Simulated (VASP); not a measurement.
# Sc (I4_1/amd) in VASP: relaxation of cell and atoms with PBEsol

Aim: the relaxation of cell and atoms of Sc with PBEsol.

Everything below comes from runs of VASP 6.6.1. Logs are shortened: lines on timing, memory, paths and dates and some standing lists are left out, and cuts for length are marked.

**1. The cell of the first run**

It takes space group I4_1/amd (No. 141, tetragonal). The conventional cell has a = 5.629 Å, b = 5.629 Å, c = 3.096 Å, α = 90.00°, β = 90.00°, γ = 90.00°. Sc (site symmetry -4m2) has 10 Sc at 2.92 to 3.65 Å within 3.8 Å.

**2. Relaxation of cell and atoms, PBEsol, target pressure -0.46 GPa, at which the enthalpy is minimised**

The input, INCAR:

```
ALGO = Normal
EDIFF = 1E-6
EDIFFG = -0.005
ENCUT = 600
GGA = PS
IBRION = 2
ISIF = 3
ISMEAR = -1
LASPH = True
LCHARG = False
LREAL = False
LWAVE = False
NELM = 60
NSW = 60
PREC = Accurate
PSTRESS = -4.6000000000000005
SIGMA = 0.05
```

The input, KPOINTS:

```
k-points
0
Gamma
  14 14 14
```

The input, POSCAR:

```
Sc
1.0
   -2.8143998402      2.8143998402      1.5479199121
    2.8143998402     -2.8143998402      1.5479199121
    2.8143998402      2.8143998402     -1.5479199121
Sc
2
Direct
   -0.3750000000     -0.1250000000     -0.2500000000
    0.3750000000      0.1250000000      0.2500000000
```

Potentials or basis: VASP PAW PBE potentials, release 64 (Sc_sv).

Command:

```sh
$ cat potpaw_PBE.64/Sc_sv/POTCAR > POTCAR
$ mpirun -np 1 vasp_std > vasp.out
```

OUTCAR:

```text
EDIFF = 1E-6
   EDIFFG = -0.005
   ENCUT = 600
   GGA = PS
   IBRION = 2
   ISIF = 3
   ISMEAR = -1
   LASPH = True
   LREAL = False
   NELM = 60
   NSW = 60
   PREC = Accurate
   PSTRESS = -4.6000000000000005

 ion  position               nearest neighbor table
   1  0.625  0.875  0.750-   2 2.92   2 2.92   2 2.92   2 2.92
   2  0.375  0.125  0.250-   1 2.92   1 2.92   1 2.92   1 2.92

  LATTYP: Found a body centered tetragonal cell.
 ALAT       =     5.6287996804
 C/A-ratio  =     0.5500000000

  Lattice vectors:

 A1 = (  -2.8143998402,   2.8143998402,   1.5479199121)
 A2 = (   2.8143998402,  -2.8143998402,   1.5479199121)
 A3 = (   2.8143998402,   2.8143998402,  -1.5479199121)

Analysis of symmetry for initial positions (statically):
=====================================================================
 Subroutine PRICEL returns:
 Original cell was already a primitive cell.

 Routine SETGRP: Setting up the symmetry group for a
 body centered tetragonal supercell.

 Subroutine GETGRP returns: Found 16 space group operations
 (whereof  4 operations were pure point group operations)
 out of a pool of 16 trial point group operations.

The static configuration has the point symmetry C_2h.
 The point group associated with its full space group is D_4h.

Analysis of symmetry for dynamics (positions and initial velocities):
=====================================================================
 Subroutine PRICEL returns:
 Original cell was already a primitive cell.

 Routine SETGRP: Setting up the symmetry group for a
 body centered tetragonal supercell.

 Subroutine GETGRP returns: Found 16 space group operations
 (whereof  4 operations were pure point group operations)
 out of a pool of 16 trial point group operations.

The dynamic configuration has the point symmetry C_2h.
 The point group associated with its full space group is D_4h.

 Subroutine INISYM returns: Found 16 space group operations
 (whereof  4 operations are pure point group operations),
 and found     1 'primitive' translations

----------------------------------------------------------------------------------------

                                     Primitive cell

  volume of cell :      49.0433

  direct lattice vectors                    reciprocal lattice vectors
    -2.814399840  2.814399840  1.547919912     0.000000000  0.177657770  0.323014128
     2.814399840 -2.814399840  1.547919912     0.177657770  0.000000000  0.323014128
     2.814399840  2.814399840 -1.547919912     0.177657770  0.177657770  0.000000000

  length of vectors
     4.270567758  4.270567758  4.270567758     0.368646728  0.368646728  0.251246028

  position of ions in fractional coordinates (direct lattice)
     0.625000000  0.875000000  0.750000000
[... 72 lines left out ...]
   ISPIN  =      1    spin polarized calculation?
   LNONCOLLINEAR =      F non collinear calculations
   LSORBIT =      F    spin-orbit coupling
   LASPH  =      T    aspherical Exc in radial PAW
   ENCUT  =  600.0 eV  44.10 Ry    6.64 a.u.   8.53  8.53  8.53*2*pi/ulx,y,z
   NELM   =     60;   NELMIN=  2; NELMDL= -5     # of ELM steps
   EDIFF  = 0.1E-05   stopping-criterion for ELM
   LREAL  =      F    real-space projection
   EDIFFG = -.5E-02   stopping-criterion for IOM
   NSW    =     60    number of steps for IOM
   IBRION =      2    ionic relax: 0-MD 1-quasi-New 2-CG
   NFREE  =      1    steps in history (QN), initial steepest desc. (CG)
   ISIF   =      3    stress and relaxation
   ISYM   =      2    0-nonsym 1-usesym 2-fastsym
   POTIM  = 0.5000    time-step for ionic-motion
   TEBEG  =    0.0;   TEEND  =   0.0 temperature during run
   PSTRESS=   -4.6 pullay stress
   NELECT =      22.0000    total number of electrons
   NUPDOWN=      -1.0000    fix difference up-down
   EMIN   =  10.00;   EMAX   =-10.00  energy-range for DOS
   EFERMI =   0.00;   METHOD = LEGACY
   ISMEAR =    -1;   SIGMA  =   0.05  broadening in eV -4-tet -1-fermi 0-gaus
   EFERMI_NEDOS =   21; number of points for ismear=-14 and -15
   IALGO  =     38    algorithm
   IMIX   =      4    mixing-type and parameters
     AMIX     =   0.40;   BMIX     =  1.00
     AMIX_MAG =   1.60;   BMIX_MAG =  1.00
  volume/ion in A,a.u.               =      24.52       165.48
  Fermi-wavevector in a.u.,A,eV,Ry     =   1.253206  2.368215 21.368284  1.570525
  Thomas-Fermi vector in A             =   2.387070
   LORBIT       =      0    0 simple, 1 ext, 2 COOP (PROOUT), +10 PAW based schemes
   GGA     = PS    functional components
   LHFCALC =     F    Hartree Fock is set to
   AEXX    =    0.0000 exact exchange contribution
   IVDW    =     0    specifies the selected vdW correction
   LEPSILON=     F    determine dielectric tensor
   LRPA    =     F    only Hartree local field effects (RPA)
 conjugate gradient relaxation of ions
 non-spin polarized calculation
  energy-cutoff  :      600.00
  volume of cell :       49.04
 maximum number of plane-waves:      1662
 NGX is ok and might be reduce to    36

--------------------------------------- Ionic step        1  -------------------------------------------

 number of electron      21.9999996 magnetization

 Free energy of the ion-electron system (eV)
  ---------------------------------------------------
  ext. energy  EPLUGINS =         0.00000000
  ---------------------------------------------------
  free energy    TOTEN  =       -12.39557905 eV

  energy without entropy =      -12.35900185  energy(sigma->0) =      -12.37729045

 E-fermi :   3.5938     XC(G=0):  -9.9890

 val. band max:        3.5907377876   @ k =  -0.2857   0.4286   0.2857
 cond. band min:       3.5972505706   @ k =  -0.0714   0.0714   0.0714
 fundamental gap:      0.0065127830
 Fermi energy:         3.5937608811

 k-point     1 :       0.0000    0.0000    0.0000
  band No.  band energies     occupation
      1     -45.8147      2.00000
      2     -45.6578      2.00000
      3     -24.7478      2.00000
      4     -24.7478      2.00000
      5     -24.2591      2.00000
      6     -24.2591      2.00000
      7     -24.2268      2.00000
      8     -24.2194      2.00000
      9      -1.4541      2.00000
     10       1.9818      2.00000
     11       3.4768      1.82401
     12       3.6569      0.44072
     13       4.3769      0.00000
     14       6.3458      0.00000
[... 718 lines left out ...]
--------------------------------------- Ionic step        9  -------------------------------------------

 number of electron      21.9999999 magnetization

 Free energy of the ion-electron system (eV)
  ---------------------------------------------------
  ext. energy  EPLUGINS =         0.00000000
  ---------------------------------------------------
  free energy    TOTEN  =       -12.40508230 eV

  energy without entropy =      -12.36953329  energy(sigma->0) =      -12.38730780

 E-fermi :   3.7614     XC(G=0): -10.1070

 val. band max:        3.7613229061   @ k =   0.5000   0.5000   0.3571
 cond. band min:       3.7627070000   @ k =   0.1429   0.1429   0.1429
 fundamental gap:      0.0013840939
 Fermi energy:         3.7614209124

 k-point     1 :       0.0000    0.0000    0.0000
  band No.  band energies     occupation
      1     -45.5888      2.00000
      2     -45.4100      2.00000
      3     -24.5444      2.00000
      4     -24.5444      2.00000
      5     -24.0052      2.00000
      6     -24.0052      2.00000
      7     -23.9840      2.00000
      8     -23.9755      2.00000
      9      -1.3331      2.00000
     10       2.0688      2.00000
     11       3.6347      1.85309
     12       3.8495      0.29302
     13       4.5861      0.00000
     14       6.5581      0.00000
[... 448 lines left out ...]
  energy  without entropy=      -12.3695332945  energy(sigma->0) =      -12.38730780

  enthalpy is  TOTEN    =       -12.5419033679 eV   P V=       -0.1368210638

 reached required accuracy - stopping structural energy minimisation
```

CONTCAR:

```text
Sc
   1.00000000000000
    -2.7804466905118250    2.7804466905118250    1.5410494561260213
     2.7804466905118250   -2.7804466905118250    1.5410494561260213
     2.7804466905118250    2.7804466905118250   -1.5410494561260213
  Sc
     2
Direct
     0.6250000000000000    0.8750000000000000    0.7500000000000000
     0.3750000000000000    0.1250000000000000    0.2500000000000000

  0.00000000E+00  0.00000000E+00  0.00000000E+00
  0.00000000E+00  0.00000000E+00  0.00000000E+00
```

Run time: 22 min. Hardware: 1 thread of Oxide Virtual Turin-like, shared host; peak memory 0.31 GiB.

Results:

| Quantity | Value |
| --- | --- |
| Free energy | -12.4051 eV |
| Relaxed volume | 23.83 Å³/atom |
| Relaxed cell | a = 4.223 Å, b = 4.223 Å, c = 4.223 Å, α = 97.65°, β = 97.65°, γ = 137.20° |
| Space group after relaxing (to 0.1 Å) | I4_1/amd (No. 141) |
| Energy change on relaxing (the run minimises the enthalpy) | -4.8 meV/atom |
| Ionic steps | 9 |
| Pressure after relaxing | -0.5 GPa |
| Band gap on the k mesh | zero (bands 11 and 12 overlap by 0.90 eV) |

The path:
| step | energy change (eV) | largest force (eV/Å) | pressure (GPa) | volume (Å³) |
| --- | --- | --- | --- | --- |
| 1 | 0.0000 | 0.0000 | -1.69 | 49.04 |
| 2 | -0.0091 | 0.0000 | -0.44 | 47.72 |
| 3 | -0.0091 | 0.0000 | -0.46 | 47.70 |
| 4 | -0.0094 | 0.0000 | -0.47 | 47.69 |
| 5 | -0.0094 | 0.0000 | -0.48 | 47.68 |
| 6 | -0.0094 | 0.0000 | -0.48 | 47.67 |
| 7 | -0.0094 | 0.0000 | -0.48 | 47.68 |
| 8 | -0.0094 | 0.0000 | -0.48 | 47.68 |
| 9 | -0.0095 | 0.0000 | -0.48 | 47.65 |

Final structure:
```cif
data_structure
_symmetry_space_group_name_H-M 'P 1'
_symmetry_Int_Tables_number 1
_cell_length_a 4.2233
_cell_length_b 4.2233
_cell_length_c 4.2233
_cell_angle_alpha 97.651
_cell_angle_beta 97.651
_cell_angle_gamma 137.199
_cell_volume 47.65
loop_
_atom_site_label
_atom_site_type_symbol
_atom_site_fract_x
_atom_site_fract_y
_atom_site_fract_z
_atom_site_occupancy
Sc1 Sc 0.62500 0.87500 0.75000 1
Sc2 Sc 0.37500 0.12500 0.25000 1
```

Caveat: the cell is relaxed towards a set pressure, so the run minimises the enthalpy, not the energy; the PAW data sets were made with another functional, which shifts forces and pressure a little.
